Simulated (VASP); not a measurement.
# SrIr (rocksalt type) (Fm-3m) in VASP: notebook

The runs below take SrIr (rocksalt type) through single point, with PBEsol.

Everything below comes from runs of VASP 6.6.1. Logs are shortened: lines on timing, memory, paths and dates and some standing lists are left out, and cuts for length are marked.

## (1) The cell of the first run

The structure is cubic, space group Fm-3m (No. 225). The conventional cell has a = 5.986 Å, b = 5.986 Å, c = 5.986 Å, α = 90.00°, β = 90.00°, γ = 90.00°. Sr (site symmetry m-3m) has 6 Ir at 2.99 Å within 3.9 Å. Within 3.9 Å of Ir (site symmetry m-3m) lie 6 Sr at 2.99 Å.

## (2) Single point, PBEsol

POSCAR reads:

```
SrIr
1.0
    0.0000000000      2.9929546540      2.9929546540
    2.9929546540      0.0000000000      2.9929546540
    2.9929546540      2.9929546540      0.0000000000
Sr Ir
1 1
Direct
    0.0000000000      0.0000000000      0.0000000000
    0.5000000000      0.5000000000      0.5000000000
```

INCAR.step1 reads:

```
ALGO = Normal
EDIFF = 1E-6
ENCUT = 400
GGA = PS
GGA_COMPAT = F
ISIF = 2
ISMEAR = -1
LASPH = T
LCHARG = T
LMAXMIX = 4
LORBIT = 11
LREAL = F
LWAVE = F
NBANDS = 16
NEDOS = 2001
NELM = 120
PREC = Accurate
SIGMA = 0.05
```

KPOINTS.step1 reads:

```
k-points
0
Gamma
  11 11 11
```

INCAR.step2 reads:

```
ALGO = Normal
EDIFF = 1E-6
ENCUT = 400
GGA = PS
GGA_COMPAT = F
ICHARG = 11
ISIF = 2
ISMEAR = -5
LASPH = T
LCHARG = F
LMAXMIX = 4
LORBIT = 10
LREAL = F
LWAVE = F
NEDOS = 2001
NELM = 120
PREC = Accurate
SIGMA = 0.05
```

KPOINTS.step2 reads:

```
k-points
0
Gamma
  17 17 17
```

Potentials or basis: VASP PAW PBE potentials, release 64 (Sr_sv, Ir).

Command:

```sh
> cat potpaw_PBE.64/Sr_sv/POTCAR potpaw_PBE.64/Ir/POTCAR > POTCAR
> cp INCAR.step1 INCAR
> cp KPOINTS.step1 KPOINTS
> mpirun -np 1 vasp_std > vasp.out
> cp INCAR.step2 INCAR
> cp KPOINTS.step2 KPOINTS
> mpirun -np 1 vasp_std > vasp.out
```

OUTCAR:

```text
EDIFF = 1E-6
   ENCUT = 400
   GGA = PS
   ICHARG = 11
   ISIF = 2
   ISMEAR = -5
   LASPH = T
   LORBIT = 10
   LREAL = F
   NELM = 120
   PREC = Accurate

 ion  position               nearest neighbor table
   1  0.000  0.000  0.000-   2 2.99   2 2.99   2 2.99   2 2.99   2 2.99   2 2.99
   2  0.500  0.500  0.500-   1 2.99   1 2.99   1 2.99   1 2.99   1 2.99   1 2.99

  LATTYP: Found a face centered cubic cell.
 ALAT       =     5.9859093080

  Lattice vectors:

 A1 = (   0.0000000000,   2.9929546540,   2.9929546540)
 A2 = (   2.9929546540,   0.0000000000,   2.9929546540)
 A3 = (   2.9929546540,   2.9929546540,   0.0000000000)

Analysis of symmetry for initial positions (statically):
=====================================================================
 Subroutine PRICEL returns:
 Original cell was already a primitive cell.

 Routine SETGRP: Setting up the symmetry group for a
 face centered cubic supercell.

 Subroutine GETGRP returns: Found 48 space group operations
 (whereof 48 operations were pure point group operations)
 out of a pool of 48 trial point group operations.

The static configuration has the point symmetry O_h .

Analysis of symmetry for dynamics (positions and initial velocities):
=====================================================================
 Subroutine PRICEL returns:
 Original cell was already a primitive cell.

 Routine SETGRP: Setting up the symmetry group for a
 face centered cubic supercell.

 Subroutine GETGRP returns: Found 48 space group operations
 (whereof 48 operations were pure point group operations)
 out of a pool of 48 trial point group operations.

The dynamic configuration has the point symmetry O_h .

 Subroutine INISYM returns: Found 48 space group operations
 (whereof 48 operations are pure point group operations),
 and found     1 'primitive' translations

----------------------------------------------------------------------------------------

                                     Primitive cell

  volume of cell :      53.6204

  direct lattice vectors                    reciprocal lattice vectors
     0.000000000  2.992954654  2.992954654    -0.167058996  0.167058996  0.167058996
     2.992954654  0.000000000  2.992954654     0.167058996 -0.167058996  0.167058996
     2.992954654  2.992954654  0.000000000     0.167058996  0.167058996 -0.167058996

  length of vectors
     4.232677063  4.232677063  4.232677063     0.289354669  0.289354669  0.289354669

  position of ions in fractional coordinates (direct lattice)
     0.000000000  0.000000000  0.000000000
     0.500000000  0.500000000  0.500000000

  ion indices of the primitive-cell ions
   primitive index   ion index
                 1           1
                 2           2

----------------------------------------------------------------------------------------

 KPOINTS: k-points

Automatic generation of k-mesh.
 Grid dimensions read from file:
 generate k-points for:   17   17   17

 Generating k-lattice:

  Cartesian coordinates                     Fractional coordinates (reciprocal lattice)
    -0.009827000  0.009827000  0.009827000     0.058823529  0.000000000  0.000000000
     0.009827000 -0.009827000  0.009827000     0.000000000  0.058823529  0.000000000
     0.009827000  0.009827000 -0.009827000     0.000000000  0.000000000  0.058823529

  Length of vectors
     0.017020863  0.017020863  0.017020863

  Shift w.r.t. Gamma in fractional coordinates (k-lattice)
     0.000000000  0.000000000  0.000000000

 TETIRR: Found    693 inequivalent tetrahedra from    29478

 Subroutine IBZKPT returns following result:
 ===========================================

 Found    165 irreducible k-points:

 Following reciprocal coordinates:
            Coordinates               Weight
  0.000000  0.000000  0.000000      1.000000
  0.058824  0.000000  0.000000      8.000000
  0.117647  0.000000  0.000000      8.000000
  0.176471  0.000000  0.000000      8.000000
  0.235294  0.000000  0.000000      8.000000
  0.294118  0.000000  0.000000      8.000000
[... 16 lines left out ...]
 -0.176471  0.058824  0.000000     24.000000
 -0.117647  0.058824  0.000000     24.000000
 [... further k-points ...]
   k-points           NKPTS =    165   k-points in BZ     NKDIM =    165   number of bands    NBANDS=     13
   number of dos      NEDOS =   2001   number of ions     NIONS =      2
   total plane-waves  NPLWV =  21952
   dimension x,y,z NGX =    28 NGY =   28 NGZ =   28
   dimension x,y,z NGXF=    56 NGYF=   56 NGZF=   56
   ions per type =               1   1
   NGX,Y,Z   is equivalent  to a cutoff of  11.00, 11.00, 11.00 a.u.
   NGXF,Y,Z  is equivalent  to a cutoff of  21.99, 21.99, 21.99 a.u.
 SYSTEM =  unknown system
   PREC   = accura    normal or accurate (medium, high low for compatibility)
   ISTART =      0    job   : 0-new  1-cont  2-samecut
   ICHARG =     11    charge: 1-file 2-atom 10-const
   ISPIN  =      1    spin polarized calculation?
   LNONCOLLINEAR =      F non collinear calculations
   LSORBIT =      F    spin-orbit coupling
   LASPH  =      T    aspherical Exc in radial PAW
   ENCUT  =  400.0 eV  29.40 Ry    5.42 a.u.   6.90  6.90  6.90*2*pi/ulx,y,z
   NELM   =    120;   NELMIN=  2; NELMDL=  0     # of ELM steps
   EDIFF  = 0.1E-05   stopping-criterion for ELM
   LREAL  =      F    real-space projection
   EDIFFG = 0.1E-04   stopping-criterion for IOM
   NSW    =      0    number of steps for IOM
   IBRION =     -1    ionic relax: 0-MD 1-quasi-New 2-CG
   NFREE  =      0    steps in history (QN), initial steepest desc. (CG)
   ISIF   =      2    stress and relaxation
   ISYM   =      2    0-nonsym 1-usesym 2-fastsym
   POTIM  = 0.5000    time-step for ionic-motion
   TEBEG  =    0.0;   TEEND  =   0.0 temperature during run
   PSTRESS=    0.0 pullay stress
   NELECT =      19.0000    total number of electrons
   NUPDOWN=      -1.0000    fix difference up-down
   EMIN   =  10.00;   EMAX   =-10.00  energy-range for DOS
   EFERMI =   0.00;   METHOD = LEGACY
   ISMEAR =    -5;   SIGMA  =   0.05  broadening in eV -4-tet -1-fermi 0-gaus
   EFERMI_NEDOS =   21; number of points for ismear=-14 and -15
   IALGO  =     38    algorithm
   IMIX   =      4    mixing-type and parameters
     AMIX     =   0.40;   BMIX     =  1.00
     AMIX_MAG =   1.60;   BMIX_MAG =  1.00
  volume/ion in A,a.u.               =      26.81       180.92
  Fermi-wavevector in a.u.,A,eV,Ry     =   1.158464  2.189180 18.259549  1.342039
  Thomas-Fermi vector in A             =   2.295066
   LORBIT       =     10    0 simple, 1 ext, 2 COOP (PROOUT), +10 PAW based schemes
   GGA     = PS    functional components
   LHFCALC =     F    Hartree Fock is set to
   AEXX    =    0.0000 exact exchange contribution
   IVDW    =     0    specifies the selected vdW correction
   LEPSILON=     F    determine dielectric tensor
   LRPA    =     F    only Hartree local field effects (RPA)
 non-spin polarized calculation
 Fermi weights with tetrahedron method with Bloechl corrections
  energy-cutoff  :      400.00
  volume of cell :       53.62
 maximum number of plane-waves:       990

 number of electron      18.9999998 magnetization

 Free energy of the ion-electron system (eV)
  ---------------------------------------------------
  ext. energy  EPLUGINS =         0.00000000
  ---------------------------------------------------
  free energy    TOTEN  =        -9.71307120 eV

  energy without entropy =       -9.71307120  energy(sigma->0) =       -9.71307120

 E-fermi :   2.2650     XC(G=0): -10.1105

 val. band max:        2.2671178993   @ k =   0.4706   0.2941   0.0588
 cond. band min:       2.2615678147   @ k =  -0.4706   0.2941   0.1176
 fundamental gap:     -0.0055500847
 Fermi energy:         2.2649586462

 k-point     1 :       0.0000    0.0000    0.0000
  band No.  band energies     occupation
      1     -30.9003      2.00000
      2     -12.9374      2.00000
      3     -12.9374      2.00000
      4     -12.9374      2.00000
      5      -1.7826      2.00000
      6       1.0475      2.00000
      7       1.0475      2.00000
      8       1.1473      2.00000
      9       1.1473      2.00000
     10       1.1473      2.00000
     11       9.0978      0.00000
     12       9.0978      0.00000
     13       9.0978      0.00000

 k-point     2 :       0.0588    0.0000    0.0000
  band No.  band energies     occupation
      1     -30.8995      2.00000
      2     -12.9498      2.00000
      3     -12.9403      2.00000
      4     -12.9403      2.00000
      5      -1.7162      2.00000
      6       1.0757      2.00000
      7       1.0757      2.00000
      8       1.1483      2.00000
      9       1.1709      2.00000
     10       1.1709      2.00000
     11       8.8313      0.00000
     12       9.0410      0.00000
     13       9.0410      0.00000

 k-point     3 :       0.1176    0.0000    0.0000
  band No.  band energies     occupation
      1     -30.8971      2.00000
      2     -12.9851      2.00000
      3     -12.9488      2.00000
      4     -12.9488      2.00000
      5      -1.5203      2.00000
      6       1.1535      2.00000
      7       1.1580      2.00000
      8       1.1580      2.00000
      9       1.2407      2.00000
     10       1.2407      2.00000
     11       8.1966      0.00000
     12       8.8093      0.00000
     13       8.8093      0.00000
[... 305 lines left out ...]
 k-point    23 :      -0.1765    0.0588    0.0000
  band No.  band energies     occupation
      1     -30.8917      2.00000
      2     -13.0637      2.00000
      3     -12.9691      2.00000
      4     -12.9688      2.00000
      5      -1.0298      2.00000
      6       1.1486      2.00000
      7       1.2964      2.00000
      8       1.3611      2.00000
      9       1.4387      2.00000
     10       1.4876      2.00000
     11       7.0175      0.00000
     12       7.8635      0.00000
     13       8.1174      0.00000

 k-point    24 :      -0.1176    0.0588    0.0000
  band No.  band energies     occupation
      1     -30.8954      2.00000
      2     -13.0097      2.00000
      3     -12.9554      2.00000
      4     -12.9547      2.00000
      5      -1.3753      2.00000
      6       1.1330      2.00000
      7       1.1748      2.00000
      8       1.2564      2.00000
      9       1.2726      2.00000
     10       1.3480      2.00000
     11       7.8998      0.00000
     12       8.3004      0.00000
     13       8.8301      0.00000

 [... further k-points ...]

------------------------ aborting loop because EDIFF is reached ----------------------------------------

  FORCE on cell =-STRESS in cart. coord.  units (eV):
  Direction    XX          YY          ZZ          XY          YZ          ZX
  --------------------------------------------------------------------------------------
  -------------------------------------------------------------------------------------
  Total        0.1699885      0.1699885      0.1699885     -0.0000000      0.0000000      0.0000000
  in kB        5.0792512      5.0792512      5.0792512     -0.0000000      0.0000000      0.0000000
  external PRESSURE =       5.0792512 kB  Pullay stress =       0.0000000 kB

 VOLUME and BASIS-vectors are now :
 -----------------------------------------------------------------------------
  energy-cutoff  :      400.00
  volume of cell :       53.62
      direct lattice vectors                 reciprocal lattice vectors
     0.000000000  2.992954654  2.992954654    -0.167058996  0.167058996  0.167058996
     2.992954654  0.000000000  2.992954654     0.167058996 -0.167058996  0.167058996
     2.992954654  2.992954654  0.000000000     0.167058996  0.167058996 -0.167058996

 POSITION                                       TOTAL-FORCE (eV/Angst)
 -----------------------------------------------------------------------------------
      0.00000      0.00000      0.00000        -0.000000      0.000000      0.000000
      2.99295      2.99295      2.99295         0.000000      0.000000     -0.000000
 -----------------------------------------------------------------------------------
    total drift:                                0.000000      0.000000      0.000000

  FREE ENERGIE OF THE ION-ELECTRON SYSTEM (eV)
  ---------------------------------------------------
  free  energy   TOTEN  =        -9.7130712031 eV

  energy  without entropy=       -9.7130712031  energy(sigma->0) =       -9.71307120

 total charge

# of ion       s       p       d       tot
------------------------------------------
    1        2.041   5.716   0.333   8.090
    2        0.748   0.074   7.227   8.048
--------------------------------------------------
tot          2.788   5.790   7.560  16.138
```

Wall time 58 s (1 thread of Intel Xeon (Emerald Rapids), shared host); peak memory 0.23 GiB.

Results:

```yaml
Valence_electrons_inside_the_program's_atomic_spheres: Sr 8.09; Ir 8.05
```

Levels at points of the mesh, in eV from the Fermi level:
| k point | band 8 | band 9 | band 10 | band 11 | band 12 | band 13 |
| --- | --- | --- | --- | --- | --- | --- |
| (0.00, 0.00, 0.00) | -1.12 | -1.12 | -1.12 | 6.83 | 6.83 | 6.83 |

Caveat: the PAW data sets were made with another functional, which shifts forces and pressure a little; spin-orbit coupling is left out, which moves the levels of the heavy elements.

## (3) Single point, PBEsol

POSCAR is that of step 2.

INCAR.step1 reads:

```
SYSTEM = SrIr
PREC = Accurate
ENCUT = 400
EDIFF = 1E-6
ISMEAR = -1
SIGMA = 0.05
LREAL = .FALSE.
LASPH = .TRUE.
NELM = 120
ALGO = Normal
ISIF = 2
LWAVE = .FALSE.
LCHARG = .TRUE.
LMAXMIX = 4
GGA = PS
NBANDS = 16
GGA_COMPAT = .FALSE.
NEDOS = 2001
LORBIT = 11
```

KPOINTS.step1 reads:

```
Automatic mesh
0
G
  11 11 11
  0 0 0
```

INCAR.step2 reads:

```
SYSTEM = SrIr
PREC = Accurate
ENCUT = 400
EDIFF = 1E-6
ISMEAR = -5
SIGMA = 0.05
LREAL = .FALSE.
LASPH = .TRUE.
NELM = 120
ALGO = Normal
ISIF = 2
LWAVE = .FALSE.
LCHARG = .FALSE.
LMAXMIX = 4
GGA = PS
LORBIT = 11
NEDOS = 2001
ICHARG = 11
GGA_COMPAT = .FALSE.
```

KPOINTS.step2 reads:

```
Automatic mesh
0
G
  17 17 17
  0 0 0
```

Potentials or basis: VASP PAW PBE potentials, release 64 (Sr_sv, Ir).

Command:

```sh
> cat potpaw_PBE.64/Sr_sv/POTCAR potpaw_PBE.64/Ir/POTCAR > POTCAR
> cp INCAR.step1 INCAR
> cp KPOINTS.step1 KPOINTS
> mpirun -np 1 vasp_std > vasp.out
> cp INCAR.step2 INCAR
> cp KPOINTS.step2 KPOINTS
> mpirun -np 1 vasp_std > vasp.out
```

It took 55 s on 1 thread of Intel Xeon 8481C, shared host; peak memory 0.22 GiB.

It converged, with:

| Item | Value |
| --- | --- |
| Valence electrons inside the program's atomic spheres | Sr 8.09; Ir 8.05 |

Levels at points of the mesh, in eV from the Fermi level:
```
           k point  band 6  band 7  band 8  band 9  band 10  band 11  band 12  band 13
(0.00, 0.00, 0.00)   -1.22   -1.22   -1.12   -1.12    -1.12     6.83     6.83     6.83
```

Caveat: the PAW data sets were made with another functional, which shifts forces and pressure a little; spin-orbit coupling is left out, which moves the levels of the heavy elements.
